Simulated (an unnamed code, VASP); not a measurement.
**Si4Se3 in VASP and in the unnamed code**

```xyz
7
Lattice="6.5606 0.0000 0.0000 -3.2803 5.6817 0.0000 0.0000 0.0000 5.0465" Properties=species:S:1:pos:R:3 pbc="T T T"
Si   -2.0912    4.9951    0.0000
Si    0.0000    1.3731    0.0000
Si    2.0912    4.9951    0.0000
Si    3.2803    1.8939    2.5233
Se    0.0000    3.7878    0.0000
Se    3.2803    1.8939    0.0000
Se    0.0000    0.0000    2.5233
```

Alike in both runs: functional PBE; k mesh 4 × 4 × 3; occupations gaussian, width 0.2 eV; no spin polarisation.

The unnamed code relaxed the structure, and its values are those at the end. VASP's run is a single point on that final structure, the one shown.

|  | VASP | unnamed code |
| --- | --- | --- |
| version | VASP 6.6.1 | unnamed code |
| potentials or method | VASP PAW PBE potentials, release 64 (Si, Se) | scalar-relativistic, plane waves, PAW |
| plane-wave cutoff (eV) | 500 | 420 |
| valence electrons in the cell | 34 | 64 |

```tsv
	VASP	unnamed code	unnamed code less VASP
gap on the k mesh at the Fermi level (eV)	none	none	-
pressure (GPa)	0.4	0.4	-0.03
rms of the force components (eV/Å)	0.011	0.008	-0.0032
```

A gap of «none» marks a metal or a gap that the smearing closes. The functional is the same, so the differences come from potentials, cutoffs and numerics. VASP's potentials hold 34 valence electrons a cell and the unnamed code's 64, so a difference there can come from the potentials and not from the codes.

The k mesh is coarse, so the values compare programs but aren't converged.

How long it took:

- unnamed code: 133 s of wall time on 1 thread of an Intel Xeon at 2.5 GHz (Skylake/Cascade Lake), started by `dft run input.yaml --threads 1 --pin off --max-ram 2560MiB --backend cpu --events-out ev --progress --plain --runs-dir out`.

Each run was timed once on a shared host, so it is rough. The unnamed code's time covers its whole relaxation, of 14 steps. The unnamed code was a development build.
